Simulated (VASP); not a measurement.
# AcSb: single point with PBEsol

AcSb:

```
Ac Sb
1.0
     0.00000    3.81417    3.81417
     3.81417    0.00000    3.81417
     3.81417    3.81417    0.00000
Ac Sb
1 1
Direct
  0.00000 0.00000 0.00000
  0.25000 0.25000 0.25000
```

```yaml
Program: VASP 6.6.1
Task: single point
Functional: PBEsol
Potentials_or_basis: VASP PAW PBE potentials, release 64 (Ac, Sb)
Cutoff: 500 eV
k_mesh: 4 × 4 × 4
Occupations: gaussian, width 0.05 eV
Spin: no spin polarisation
```

```yaml
Pressure: -2.2 GPa
Band_gap_on_the_k_mesh: 1.28 eV (least direct gap 1.33 eV)
```

Levels at points of the mesh, in eV from the valence-band top:
| k point | band 4 | band 5 | band 6 | band 7 | band 8 | band 9 | band 10 | band 11 | band 12 | band 13 |
| --- | --- | --- | --- | --- | --- | --- | --- | --- | --- | --- |
| (0.00, 0.00, 0.00) | -14.89 | -7.80 | -0.85 | -0.85 | -0.85 | 1.28 | 2.66 | 2.66 | 4.34 | 4.34 |
| (0.50, 0.00, 0.00) | -14.91 | -7.35 | -1.32 | -0.56 | -0.56 | 2.56 | 2.95 | 2.95 | 3.05 | 3.80 |
| (0.50, 0.50, 0.00) | -14.93 | -7.19 | -1.78 | -0.02 | -0.02 | 1.37 | 2.38 | 3.51 | 3.54 | 3.54 |

Wall time 17 s on 1 thread of Intel(R) Xeon(R) Platinum 8259CL CPU @ 2.50GHz (Skylake/Cascade Lake), on a shared host, peak memory 0.24 GiB.

Caveat: the PAW data sets were made with another functional, which shifts forces and pressure a little; spin-orbit coupling is left out, which moves the levels of the heavy elements. A k mesh can miss the band edges.
